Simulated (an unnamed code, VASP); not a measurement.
# One calculation of MgO, two programs

```xyz
8
Lattice="4.2149 0.0000 0.0000 0.0000 -4.2149 0.0000 0.0000 0.0000 -4.2149" Properties=species:S:1:pos:R:3 pbc="T T T"
Mg    0.0000    0.0000   -0.5300
Mg    2.1075   -2.1075    0.0000
Mg    2.1075    0.0000   -2.1075
Mg    0.0000   -2.1075   -2.1075
O     2.1075    0.0000    0.0000
O     0.0000   -2.1075    0.0000
O     0.0000    0.0000   -2.1075
O     2.1075   -2.1075   -2.1075
```

Alike in both runs: task single point; functional PBEsol; k mesh 6 × 6 × 6; occupations gaussian, width 0.05 eV; no spin polarisation.

|  | VASP | unnamed code |
| --- | --- | --- |
| version | VASP 6.6.1 | unnamed code |
| potentials or method | VASP PAW PBE potentials, release 64 (Mg_sv, O) | scalar-relativistic, plane waves, PAW |
| plane-wave cutoff (eV) | 840 | 420 |
| valence electrons in the cell | 64 | 64 |

|  | VASP | unnamed code | unnamed code less VASP |
| --- | --- | --- | --- |
| gap on the k mesh at the Fermi level (eV) | 4.52 | 4.52 | 0.000 |
| least direct gap on the mesh (eV) | 4.52 | 4.52 | 0.000 |
| pressure (GPa) | 11.6 | 11.2 | -0.35 |
| traceless stress, the component that is largest in VASP (GPa) | 20.99 | 20.54 | -0.458 |
| rms of the force components (eV/Å) | 3.217 | 3.147 | -0.0692 |

VASP's potentials were made for PBE, not for PBEsol, and the unnamed code warns of the same on its side. Atom by atom the forces differ by 0.070 eV/Å (rms over components). With one functional, cell and mesh, what is left measures potentials, basis and numerics.

Cost of the runs:

- unnamed code: 10 s of wall time on 2 threads of an Arm Neoverse N1, started by `dft run input.yaml --threads 2 --pin off --max-ram 4096MiB --backend cpu --events-out ev --progress --plain --runs-dir out`.

Each time is that of a single run on a shared host, so it is rough. A run may also have computed things that aren't shown. The unnamed code was a development build. These times show the scale of the cost.
